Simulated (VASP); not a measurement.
# TeP (Fd-3m) in VASP: notebook, part 2 of 2

VASP 6.6.1.

### 3 Relaxation of cell and atoms, PBE

This run uses another cell than the first one, of 31.91 Å³/atom.

INCAR reads:

```
SYSTEM = TeP
ALGO = Normal ; EDIFF = 1E-7
EDIFFG = -0.04 ; ENCUT = 500
GGA = PE ; GGA_COMPAT = .False.
IBRION = 2 ; ISIF = 3
ISMEAR = 0 ; LASPH = .True.
LCHARG = .False. ; LREAL = .False.
LWAVE = .False. ; NELM = 120
NELMIN = 4 ; NSW = 90
PREC = Accurate ; SIGMA = 0.1
```

KPOINTS reads:

```
k-points
0
Gamma
  4 4 4
  0 0 0
```

POSCAR reads:

```
TeP
1.0
    0.0000000000      3.9964113000      3.9964113000
    3.9964113000      0.0000000000      3.9964113000
    3.9964113000      3.9964113000      0.0000000000
Te P
2 2
Direct
    0.5000000000      0.5000000000      0.5000000000
    0.7500000000      0.7500000000      0.7500000000
    0.0000000000      0.0000000000      0.0000000000
    0.2500000000      0.2500000000      0.2500000000
```

Potentials or basis: VASP PAW PBE potentials, release 64 (Te, P).

Started as:

```sh
> cat potpaw_PBE.64/Te/POTCAR potpaw_PBE.64/P/POTCAR > POTCAR
> mpirun -np 1 vasp_std > vasp.out
```

OUTCAR:

```text
SYSTEM = TeP
   EDIFF = 1E-7
   EDIFFG = -0.04
   ENCUT = 500
   GGA = PE
   IBRION = 2
   ISIF = 3
   ISMEAR = 0
   LASPH = .True.
   LREAL = .False.
   NELM = 120
   NELMIN = 4
   NSW = 90
   PREC = Accurate

 ion  position               nearest neighbor table
   1  0.500  0.500  0.500-   2 3.46   2 3.46   2 3.46   2 3.46
   2  0.750  0.750  0.750-   1 3.46   1 3.46   1 3.46   1 3.46
   3  0.000  0.000  0.000-
   4  0.250  0.250  0.250-

  LATTYP: Found a face centered cubic cell.
 ALAT       =     7.9928226000

  Lattice vectors:

 A1 = (   0.0000000000,   3.9964113000,   3.9964113000)
 A2 = (   3.9964113000,   0.0000000000,   3.9964113000)
 A3 = (   3.9964113000,   3.9964113000,   0.0000000000)

Analysis of symmetry for initial positions (statically):
=====================================================================
 Subroutine PRICEL returns:
 Original cell was already a primitive cell.

 Routine SETGRP: Setting up the symmetry group for a
 face centered cubic supercell.

 Subroutine GETGRP returns: Found 48 space group operations
 (whereof 24 operations were pure point group operations)
 out of a pool of 48 trial point group operations.

The static configuration has the point symmetry T_d .
 The point group associated with its full space group is O_h .

Analysis of symmetry for dynamics (positions and initial velocities):
=====================================================================
 Subroutine PRICEL returns:
 Original cell was already a primitive cell.

 Routine SETGRP: Setting up the symmetry group for a
 face centered cubic supercell.

 Subroutine GETGRP returns: Found 48 space group operations
 (whereof 24 operations were pure point group operations)
 out of a pool of 48 trial point group operations.

The dynamic configuration has the point symmetry T_d .
 The point group associated with its full space group is O_h .

 Subroutine INISYM returns: Found 48 space group operations
 (whereof 24 operations are pure point group operations),
 and found     1 'primitive' translations

----------------------------------------------------------------------------------------

                                     Primitive cell

  volume of cell :     127.6558

  direct lattice vectors                    reciprocal lattice vectors
     0.000000000  3.996411300  3.996411300    -0.125112248  0.125112248  0.125112248
     3.996411300  0.000000000  3.996411300     0.125112248 -0.125112248  0.125112248
     3.996411300  3.996411300  0.000000000     0.125112248  0.125112248 -0.125112248

  length of vectors
     5.651779061  5.651779061  5.651779061     0.216700769  0.216700769  0.216700769

  position of ions in fractional coordinates (direct lattice)
     0.500000000  0.500000000  0.500000000
     0.750000000  0.750000000  0.750000000
     0.000000000  0.000000000  0.000000000
     0.250000000  0.250000000  0.250000000

  ion indices of the primitive-cell ions
   primitive index   ion index
                 1           1
                 2           2
                 3           3
                 4           4

----------------------------------------------------------------------------------------

 KPOINTS: k-points

Automatic generation of k-mesh.
 Grid dimensions read from file:
 generate k-points for:    4    4    4

 Generating k-lattice:

  Cartesian coordinates                     Fractional coordinates (reciprocal lattice)
    -0.031278062  0.031278062  0.031278062     0.250000000  0.000000000  0.000000000
     0.031278062 -0.031278062  0.031278062     0.000000000  0.250000000  0.000000000
     0.031278062  0.031278062 -0.031278062     0.000000000  0.000000000  0.250000000

  Length of vectors
     0.054175192  0.054175192  0.054175192

  Shift w.r.t. Gamma in fractional coordinates (k-lattice)
     0.000000000  0.000000000  0.000000000

 Subroutine IBZKPT returns following result:
 ===========================================

 Found      8 irreducible k-points:

 Following reciprocal coordinates:
            Coordinates               Weight
  0.000000  0.000000  0.000000      1.000000
  0.250000  0.000000  0.000000      8.000000
  0.500000  0.000000  0.000000      4.000000
  0.250000  0.250000  0.000000      6.000000
  0.500000  0.250000  0.000000     24.000000
 -0.250000  0.250000  0.000000     12.000000
  0.500000  0.500000  0.000000      3.000000
 -0.250000  0.500000  0.250000      6.000000
   k-points           NKPTS =      8   k-points in BZ     NKDIM =      8   number of bands    NBANDS=     15
   number of dos      NEDOS =    301   number of ions     NIONS =      4
   total plane-waves  NPLWV =  74088
   dimension x,y,z NGX =    42 NGY =   42 NGZ =   42
   dimension x,y,z NGXF=    84 NGYF=   84 NGZF=   84
   ions per type =               2   2
   NGX,Y,Z   is equivalent  to a cutoff of  12.35, 12.35, 12.35 a.u.
   NGXF,Y,Z  is equivalent  to a cutoff of  24.71, 24.71, 24.71 a.u.
 SYSTEM =  TeP
   PREC   = accura    normal or accurate (medium, high low for compatibility)
   ISTART =      0    job   : 0-new  1-cont  2-samecut
   ICHARG =      2    charge: 1-file 2-atom 10-const
   ISPIN  =      1    spin polarized calculation?
   LNONCOLLINEAR =      F non collinear calculations
   LSORBIT =      F    spin-orbit coupling
   LASPH  =      T    aspherical Exc in radial PAW
   ENCUT  =  500.0 eV  36.75 Ry    6.06 a.u.  10.30 10.30 10.30*2*pi/ulx,y,z
   NELM   =    120;   NELMIN=  4; NELMDL= -5     # of ELM steps
   EDIFF  = 0.1E-06   stopping-criterion for ELM
   LREAL  =      F    real-space projection
   EDIFFG = -.4E-01   stopping-criterion for IOM
   NSW    =     90    number of steps for IOM
   IBRION =      2    ionic relax: 0-MD 1-quasi-New 2-CG
   NFREE  =      1    steps in history (QN), initial steepest desc. (CG)
   ISIF   =      3    stress and relaxation
   ISYM   =      2    0-nonsym 1-usesym 2-fastsym
   POTIM  = 0.5000    time-step for ionic-motion
   TEBEG  =    0.0;   TEEND  =   0.0 temperature during run
   PSTRESS=    0.0 pullay stress
   NELECT =      22.0000    total number of electrons
   NUPDOWN=      -1.0000    fix difference up-down
   EMIN   =  10.00;   EMAX   =-10.00  energy-range for DOS
   EFERMI =   0.00;   METHOD = LEGACY
   ISMEAR =     0;   SIGMA  =   0.10  broadening in eV -4-tet -1-fermi 0-gaus
   EFERMI_NEDOS =   21; number of points for ismear=-14 and -15
   IALGO  =     38    algorithm
   IMIX   =      4    mixing-type and parameters
     AMIX     =   0.40;   BMIX     =  1.00
     AMIX_MAG =   1.60;   BMIX_MAG =  1.00
  volume/ion in A,a.u.               =      31.91       215.37
  Fermi-wavevector in a.u.,A,eV,Ry     =   0.911036  1.721608 11.292654  0.829987
  Thomas-Fermi vector in A             =   2.035268
   LORBIT       =      0    0 simple, 1 ext, 2 COOP (PROOUT), +10 PAW based schemes
   GGA     = PE    functional components
   LHFCALC =     F    Hartree Fock is set to
   AEXX    =    0.0000 exact exchange contribution
   IVDW    =     0    specifies the selected vdW correction
   LEPSILON=     F    determine dielectric tensor
   LRPA    =     F    only Hartree local field effects (RPA)
 conjugate gradient relaxation of ions
 non-spin polarized calculation
 Gauss-broadening in eV      SIGMA  =   0.10
  energy-cutoff  :      500.00
  volume of cell :      127.66
 maximum number of plane-waves:      3287
 NGX is ok and might be reduce to    42

--------------------------------------- Ionic step        1  -------------------------------------------

 number of electron      21.9999999 magnetization

 Free energy of the ion-electron system (eV)
  ---------------------------------------------------
  ext. energy  EPLUGINS =         0.00000000
  ---------------------------------------------------
  free energy    TOTEN  =       -11.92710944 eV

  energy without entropy =      -11.88279617  energy(sigma->0) =      -11.90495281

 E-fermi :   4.0357     XC(G=0):  -8.9197

 val. band max:        4.0234506596   @ k =  -0.2500   0.5000   0.2500
 cond. band min:       4.0457740517   @ k =  -0.2500   0.5000   0.2500
 fundamental gap:      0.0223233920
 Fermi energy:         4.0357466755

 k-point     1 :       0.0000    0.0000    0.0000
  band No.  band energies     occupation
      1      -8.2249      2.00000
      2      -5.7342      2.00000
      3      -5.1601      2.00000
      4      -4.1075      2.00000
      5       1.4699      2.00000
      6       1.4699      2.00000
      7       1.4699      2.00000
      8       1.8516      2.00000
      9       1.8516      2.00000
     10       1.8516      2.00000
     11       2.4540      2.00000
     12       2.4540      2.00000
     13       2.4540      2.00000
     14       6.1426      0.00000
     15       6.1426      0.00000
[... 197 lines left out ...]
  energy  without entropy=      -13.9005832201  energy(sigma->0) =      -13.91540479

--------------------------------------- Ionic step        3  -------------------------------------------

 number of electron      22.0000001 magnetization

 Free energy of the ion-electron system (eV)
  ---------------------------------------------------
  ext. energy  EPLUGINS =         0.00000000
  ---------------------------------------------------
  free energy    TOTEN  =       -13.95023108 eV

  energy without entropy =      -13.92012891  energy(sigma->0) =      -13.93517999

 E-fermi :   8.5221     XC(G=0): -10.5189

 val. band max:        8.2109105522   @ k =   0.2500   0.2500   0.0000
 cond. band min:       8.5872919400   @ k =   0.5000   0.2500   0.0000
 fundamental gap:      0.3763813878
 Fermi energy:         8.5221311881

 k-point     1 :       0.0000    0.0000    0.0000
  band No.  band energies     occupation
      1      -6.4108      2.00000
      2      -1.1884      2.00000
      3      -0.8476      2.00000
      4       1.2448      2.00000
      5       4.4414      2.00000
      6       4.4414      2.00000
      7       4.4414      2.00000
      8       4.7723      2.00000
      9       4.7723      2.00000
     10       4.7723      2.00000
     11       5.8150      2.00000
     12       5.8150      2.00000
     13       5.8150      2.00000
     14      12.4521      0.00000
     15      12.4521      0.00000
[... 155 lines left out ...]
  FREE ENERGIE OF THE ION-ELECTRON SYSTEM (eV)
  ---------------------------------------------------
  free  energy   TOTEN  =       -13.9502310810 eV

  energy  without entropy=      -13.9201289077  energy(sigma->0) =      -13.93517999

 reached required accuracy - stopping structural energy minimisation
```

OSZICAR:

```text
N       E                     dE             d eps       ncg     rms          rms(c)
DAV:   1     0.866429223690E+02    0.86643E+02   -0.80417E+03   240   0.113E+03
DAV:   2    -0.641438521328E+01   -0.93057E+02   -0.91405E+02   353   0.159E+02
DAV:   3    -0.119078591946E+02   -0.54935E+01   -0.54523E+01   268   0.439E+01
[... 32 lines left out ...]
DAV:   6    -0.139502325059E+02    0.67486E-05   -0.25072E-05   311   0.284E-02    0.158E-02
DAV:   7    -0.139502317352E+02    0.77068E-06   -0.34162E-06   283   0.995E-03    0.161E-02
DAV:   8    -0.139502313876E+02    0.34769E-06   -0.13674E-07   195   0.238E-03    0.708E-03
DAV:   9    -0.139502311069E+02    0.28064E-06   -0.37927E-08   169   0.107E-03    0.740E-04
DAV:  10    -0.139502310810E+02    0.25937E-07   -0.82250E-09   141   0.626E-04
   3 F= -.13950231E+02 E0= -.13935180E+02  d E =-.202312E+01
```

It took 55 s on 1 thread of Intel Xeon 8481C, shared host; peak memory 0.26 GiB.

Results:

* Free energy: -13.9502 eV
* Relaxed volume: 21.98 Å³/atom
* Relaxed cell: a = 4.991 Å, b = 4.991 Å, c = 4.991 Å, α = 60.00°, β = 60.00°, γ = 60.00°
* Space group after relaxing (to 0.1 Å): Fd-3m (No. 227)
* Energy gained by relaxing: 505.8 meV/atom
* Ionic steps: 3
* Pressure after relaxing: -0.1 GPa
* Band gap on the k mesh: zero (bands 11 and 12 overlap by 3.40 eV)

The path:
| step | energy change (eV) | largest force (eV/Å) | pressure (GPa) | volume (Å³) |
| --- | --- | --- | --- | --- |
| 1 | 0.0000 | 0.0000 | -11.22 | 127.66 |
| 2 | -2.0031 | 0.0000 | -2.20 | 90.64 |
| 3 | -2.0231 | 0.0000 | -0.08 | 87.91 |

Final structure:
```
CELL_PARAMETERS angstrom
0.00000 3.52913 3.52913
3.52913 0.00000 3.52913
3.52913 3.52913 0.00000
ATOMIC_POSITIONS crystal
Te 0.50000 0.50000 0.50000
Te 0.75000 0.75000 0.75000
P 0.00000 0.00000 0.00000
P 0.25000 0.25000 0.25000
```

Levels at points of the mesh, in eV from the Fermi level:
| k point | band 9 | band 10 | band 11 | band 12 | band 13 | band 14 | band 15 |
| --- | --- | --- | --- | --- | --- | --- | --- |
| (0.00, 0.00, 0.00) | -3.75 | -3.75 | -2.71 | -2.71 | -2.71 | 3.93 | 3.93 |
| (0.50, 0.00, 0.00) | -2.66 | -1.89 | 0.69 | 0.69 | 0.81 | 0.81 | 1.92 |
| (0.50, 0.50, 0.00) | -0.33 | -0.33 | -0.32 | -0.32 | 0.58 | 0.58 | 2.77 |

Caveat: the volume moved by over 15 % at a fixed basis, so the end points are rough; spin-orbit coupling is left out, which moves the levels of the heavy elements.

The gap in the log of VASP goes by the Fermi energy; the results here count the filled bands.